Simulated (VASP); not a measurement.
# Mo in VASP: relaxation of the atoms with PBEsol

Aim: the relaxation of the atoms of Mo with PBEsol.

Everything below comes from runs of VASP 6.6.1. Logs are shortened: lines on timing, memory, paths and dates and some standing lists are left out, and cuts for length are marked.

## 1. The cell of the first run

The cell holds a slab with vacuum, 7 atoms: a = 3.135 Å, b = 3.135 Å, c = 21.405 Å, α = 90.00°, β = 90.00°, γ = 90.00°.

## 2. Relaxation of the atoms, PBEsol

Contents of INCAR:

```
ALGO = Normal ; EDIFF = 1E-6
EDIFFG = -0.02 ; ENCUT = 520
GGA = PS ; IBRION = 2
ISIF = 2 ; ISMEAR = 1
KPAR = 4 ; LASPH = T
LCHARG = F ; LREAL = F
LWAVE = F ; NELM = 100
NSW = 60 ; PREC = Accurate
SIGMA = 0.1
```

Contents of KPOINTS:

```
k-points
0
Gamma
  16 16 1
```

Contents of POSCAR:

```
Mo
1.0
    3.1350000000      0.0000000000      0.0000000000
    0.0000000000      3.1350000000      0.0000000000
    0.0000000000      0.0000000000     21.4050000000
Mo
7
Direct
    0.0000000000      0.0000000000      0.2803083392
    0.5000000000      0.5000000000      0.3535388928
    0.0000000000      0.0000000000      0.4267694464
    0.5000000000      0.5000000000      0.5000000000
    0.0000000000      0.0000000000      0.5732305536
    0.5000000000      0.5000000000      0.6464611072
    0.0000000000      0.0000000000      0.7196916608
```

Potentials or basis: VASP PAW PBE potentials, release 64 (Mo_sv).

Started as:

```bash
$ cat potpaw_PBE.64/Mo_sv/POTCAR > POTCAR
$ mpirun -np 4 vasp_std > vasp.out
```

OUTCAR:

```text
EDIFF = 1E-6
   EDIFFG = -0.02
   ENCUT = 520
   GGA = PS
   IBRION = 2
   ISIF = 2
   ISMEAR = 1
   LASPH = T
   LREAL = F
   NELM = 100
   NSW = 60
   PREC = Accurate

 ion  position               nearest neighbor table
   1  0.000  0.000  0.280-   2 2.71   2 2.71   2 2.71   2 2.71   3 3.13
   2  0.500  0.500  0.354-   3 2.71   3 2.71   3 2.71   3 2.71   1 2.71   1 2.71   1 2.71   1 2.71
                             4 3.13
   3  0.000  0.000  0.427-   2 2.71   4 2.71   2 2.71   4 2.71   2 2.71   4 2.71   2 2.71   4 2.71
                             5 3.13   1 3.13
   4  0.500  0.500  0.500-   3 2.71   5 2.71   3 2.71   5 2.71   3 2.71   5 2.71   3 2.71   5 2.71
                             2 3.13   6 3.13
   5  0.000  0.000  0.573-   4 2.71   6 2.71   4 2.71   6 2.71   4 2.71   6 2.71   4 2.71   6 2.71
                             3 3.13   7 3.13
   6  0.500  0.500  0.646-   5 2.71   5 2.71   5 2.71   5 2.71   7 2.71   7 2.71   7 2.71   7 2.71
                             4 3.13
   7  0.000  0.000  0.720-   6 2.71   6 2.71   6 2.71   6 2.71   5 3.13

  LATTYP: Found a simple tetragonal cell.
 ALAT       =     3.1350000000
 C/A-ratio  =     6.8277511962

  Lattice vectors:

 A1 = (   3.1350000000,   0.0000000000,   0.0000000000)
 A2 = (   0.0000000000,   3.1350000000,   0.0000000000)
 A3 = (   0.0000000000,   0.0000000000,  21.4050000000)

Analysis of symmetry for initial positions (statically):
=====================================================================
 Subroutine PRICEL returns:
 Original cell was already a primitive cell.

 Routine SETGRP: Setting up the symmetry group for a
 simple tetragonal supercell.

 Subroutine GETGRP returns: Found 16 space group operations
 (whereof 16 operations were pure point group operations)
 out of a pool of 16 trial point group operations.

The static configuration has the point symmetry D_4h.

Analysis of symmetry for dynamics (positions and initial velocities):
=====================================================================
 Subroutine PRICEL returns:
 Original cell was already a primitive cell.

 Routine SETGRP: Setting up the symmetry group for a
 simple tetragonal supercell.

 Subroutine GETGRP returns: Found 16 space group operations
 (whereof 16 operations were pure point group operations)
 out of a pool of 16 trial point group operations.

The dynamic configuration has the point symmetry D_4h.

 Subroutine INISYM returns: Found 16 space group operations
 (whereof 16 operations are pure point group operations),
 and found     1 'primitive' translations

----------------------------------------------------------------------------------------

                                     Primitive cell

  volume of cell :     210.3732

  direct lattice vectors                    reciprocal lattice vectors
     3.135000000  0.000000000  0.000000000     0.318979266  0.000000000  0.000000000
     0.000000000  3.135000000  0.000000000     0.000000000  0.318979266  0.000000000
     0.000000000  0.000000000 21.405000000     0.000000000  0.000000000  0.046718057

  length of vectors
     3.135000000  3.135000000 21.405000000     0.318979266  0.318979266  0.046718057

  position of ions in fractional coordinates (direct lattice)
     0.000000000  0.000000000  0.280308339
     0.500000000  0.500000000  0.353538893
     0.000000000  0.000000000  0.426769446
     0.500000000  0.500000000  0.500000000
     0.000000000  0.000000000  0.573230554
     0.500000000  0.500000000  0.646461107
     0.000000000  0.000000000  0.719691661

  ion indices of the primitive-cell ions
   primitive index   ion index
                 1           1
                 2           2
                 3           3
                 4           4
                 5           5
                 6           6
                 7           7

----------------------------------------------------------------------------------------

 KPOINTS: k-points

Automatic generation of k-mesh.
 Grid dimensions read from file:
 generate k-points for:   16   16    1

 Generating k-lattice:

  Cartesian coordinates                     Fractional coordinates (reciprocal lattice)
     0.019936204  0.000000000  0.000000000     0.062500000  0.000000000  0.000000000
     0.000000000  0.019936204  0.000000000     0.000000000  0.062500000  0.000000000
     0.000000000  0.000000000  0.046718057     0.000000000  0.000000000  1.000000000

  Length of vectors
     0.019936204  0.019936204  0.046718057

  Shift w.r.t. Gamma in fractional coordinates (k-lattice)
     0.000000000  0.000000000  0.000000000

 Subroutine IBZKPT returns following result:
 ===========================================

 Found     45 irreducible k-points:

 Following reciprocal coordinates:
            Coordinates               Weight
  0.000000  0.000000  0.000000      1.000000
  0.062500  0.000000  0.000000      4.000000
  0.125000  0.000000  0.000000      4.000000
  0.187500  0.000000  0.000000      4.000000
  0.250000  0.000000  0.000000      4.000000
  0.312500  0.000000  0.000000      4.000000
[... 16 lines left out ...]
  0.437500  0.125000  0.000000      8.000000
  0.500000  0.125000  0.000000      4.000000
 [... further k-points ...]
   k-points           NKPTS =     45   k-points in BZ     NKDIM =     45   number of bands    NBANDS=     58
   number of dos      NEDOS =    301   number of ions     NIONS =      7
   total plane-waves  NPLWV =  92160
   dimension x,y,z NGX =    24 NGY =   24 NGZ =  160
   dimension x,y,z NGXF=    48 NGYF=   48 NGZF=  320
   ions per type =               7
   NGX,Y,Z   is equivalent  to a cutoff of  12.73, 12.73, 12.43 a.u.
   NGXF,Y,Z  is equivalent  to a cutoff of  25.45, 25.45, 24.85 a.u.
 SYSTEM =  unknown system
   PREC   = accura    normal or accurate (medium, high low for compatibility)
   ISTART =      0    job   : 0-new  1-cont  2-samecut
   ICHARG =      2    charge: 1-file 2-atom 10-const
   ISPIN  =      1    spin polarized calculation?
   LNONCOLLINEAR =      F non collinear calculations
   LSORBIT =      F    spin-orbit coupling
   LASPH  =      T    aspherical Exc in radial PAW
   ENCUT  =  520.0 eV  38.22 Ry    6.18 a.u.   5.83  5.83 39.80*2*pi/ulx,y,z
   NELM   =    100;   NELMIN=  2; NELMDL= -5     # of ELM steps
   EDIFF  = 0.1E-05   stopping-criterion for ELM
   LREAL  =      F    real-space projection
   EDIFFG = -.2E-01   stopping-criterion for IOM
   NSW    =     60    number of steps for IOM
   IBRION =      2    ionic relax: 0-MD 1-quasi-New 2-CG
   NFREE  =      1    steps in history (QN), initial steepest desc. (CG)
   ISIF   =      2    stress and relaxation
   ISYM   =      2    0-nonsym 1-usesym 2-fastsym
   POTIM  = 0.5000    time-step for ionic-motion
   TEBEG  =    0.0;   TEEND  =   0.0 temperature during run
   PSTRESS=    0.0 pullay stress
   NELECT =      98.0000    total number of electrons
   NUPDOWN=      -1.0000    fix difference up-down
   EMIN   =  10.00;   EMAX   =-10.00  energy-range for DOS
   EFERMI =   0.00;   METHOD = LEGACY
   ISMEAR =     1;   SIGMA  =   0.10  broadening in eV -4-tet -1-fermi 0-gaus
   EFERMI_NEDOS =   21; number of points for ismear=-14 and -15
   IALGO  =     38    algorithm
   IMIX   =      4    mixing-type and parameters
     AMIX     =   0.40;   BMIX     =  1.00
     AMIX_MAG =   1.60;   BMIX_MAG =  1.00
  volume/ion in A,a.u.               =      30.05       202.81
  Fermi-wavevector in a.u.,A,eV,Ry     =   1.269073  2.398201 21.912827  1.610547
  Thomas-Fermi vector in A             =   2.402134
   LORBIT       =      0    0 simple, 1 ext, 2 COOP (PROOUT), +10 PAW based schemes
   GGA     = PS    functional components
   LHFCALC =     F    Hartree Fock is set to
   AEXX    =    0.0000 exact exchange contribution
   IVDW    =     0    specifies the selected vdW correction
   LEPSILON=     F    determine dielectric tensor
   LRPA    =     F    only Hartree local field effects (RPA)
 conjugate gradient relaxation of ions
 non-spin polarized calculation
 Methfessel and Paxton  Order N= 1 SIGMA  =   0.10
  energy-cutoff  :      520.00
  volume of cell :      210.37
 maximum number of plane-waves:      5744
 NGX is ok and might be reduce to    24

--------------------------------------- Ionic step        1  -------------------------------------------

 number of electron      97.9999997 magnetization

 Free energy of the ion-electron system (eV)
  ---------------------------------------------------
  ext. energy  EPLUGINS =         0.00000000
  ---------------------------------------------------
  free energy    TOTEN  =       -77.73373532 eV

  energy without entropy =      -77.73246698  energy(sigma->0) =      -77.73331254

------------------------ aborting loop because EDIFF is reached ----------------------------------------

  FORCE on cell =-STRESS in cart. coord.  units (eV):
  Direction    XX          YY          ZZ          XY          YZ          ZX
  --------------------------------------------------------------------------------------
  -------------------------------------------------------------------------------------
  Total       -8.6995074     -8.6995074     -6.3293776      0.0000000      0.0000000      0.0000000
  in kB      -66.2544299    -66.2544299    -48.2037985      0.0000000      0.0000000      0.0000000
  external PRESSURE =     -60.2375528 kB  Pullay stress =       0.0000000 kB
[... 313 lines left out ...]
  energy  without entropy=      -78.0466216408  energy(sigma->0) =      -78.05055399

--------------------------------------- Ionic step        9  -------------------------------------------

 number of electron      98.0000000 magnetization

 Free energy of the ion-electron system (eV)
  ---------------------------------------------------
  ext. energy  EPLUGINS =         0.00000000
  ---------------------------------------------------
  free energy    TOTEN  =       -78.05259758 eV

  energy without entropy =      -78.04667161  energy(sigma->0) =      -78.05062225

 E-fermi :   4.5653     XC(G=0):  -7.9496

 val. band max:        4.5562917145   @ k =   0.0625   0.0625   0.0000
 cond. band min:       4.5654958380   @ k =   0.0000   0.0000   0.0000
 fundamental gap:      0.0092041235
 Fermi energy:         4.5652796535

 k-point     1 :       0.0000    0.0000    0.0000
  band No.  band energies     occupation
      1     -56.5199      2.00000
      2     -56.4464      2.00000
      3     -56.2769      2.00000
      4     -56.2294      2.00000
      5     -56.0727      2.00000
      6     -55.8669      2.00000
[... 1453 lines left out ...]
     57       6.4759     -0.00000
     58       6.7706      0.00000

 [... further k-points ...]

------------------------ aborting loop because EDIFF is reached ----------------------------------------

  FORCE on cell =-STRESS in cart. coord.  units (eV):
  Direction    XX          YY          ZZ          XY          YZ          ZX
  --------------------------------------------------------------------------------------
  -------------------------------------------------------------------------------------
  Total       -3.7658907     -3.7658907     -0.0090649      0.0000000     -0.0000000      0.0000000
  in kB      -28.6805826    -28.6805826     -0.0690369      0.0000000     -0.0000000      0.0000000
  external PRESSURE =     -19.1434007 kB  Pullay stress =       0.0000000 kB
[... 22 lines left out ...]
  FREE ENERGIE OF THE ION-ELECTRON SYSTEM (eV)
  ---------------------------------------------------
  free  energy   TOTEN  =       -78.0525975783 eV

  energy  without entropy=      -78.0466716063  energy(sigma->0) =      -78.05062225

 reached required accuracy - stopping structural energy minimisation
```

Run time: 14 min. Hardware: 4 MPI ranks of AMD EPYC 9R14 (Zen 4), shared host; peak memory 0.52 GiB.

What came out:

| Item | Value |
| --- | --- |
| Free energy | -78.0526 eV |
| Energy gained by relaxing | 45.6 meV/atom |
| Ionic steps | 9 |
| Largest force after relaxing | 0.006 eV/Å |
| Band gap on the k mesh | zero (bands 49 and 50 overlap by 1.79 eV) |

Forces on the atoms (eV/Å):
```
Mo   0.000  0.000 -0.006
Mo   0.000  0.000  0.003
Mo   0.000  0.000  0.000
Mo   0.000  0.000  0.000
Mo   0.000  0.000  0.000
Mo   0.000  0.000 -0.003
Mo   0.000  0.000  0.006
```

Step by step:
```
step  energy change (eV)  largest force (eV/Å)  pressure (GPa)
   1              0.0000                1.6163           -6.02
   2             -0.2713                0.5742           -4.25
   3             -0.2849                0.2956           -3.69
   4             -0.2973                0.2007           -3.35
   5             -0.3036                0.3467           -2.85
   6             -0.3127                0.2388           -2.50
   7             -0.3188                0.0361           -1.89
   8             -0.3188                0.0285           -1.87
   9             -0.3189                0.0055           -1.91
```

Final structure:
```xyz
7
Lattice="3.1350 0.0000 0.0000 0.0000 3.1350 0.0000 0.0000 0.0000 21.4050" Properties=species:S:1:pos:R:3 pbc="T T T"
Mo    3.1350    0.0000    6.1691
Mo    1.5675    1.5675    7.5496
Mo    0.0000    0.0000    9.1417
Mo    1.5675    1.5675   10.7025
Mo    0.0000    0.0000   12.2633
Mo    1.5675    1.5675   13.8554
Mo    0.0000    0.0000   15.2359
```

Caveat: there is no dipole correction, which matters where the two faces differ; the PAW data sets were made with another functional, which shifts forces and pressure a little.
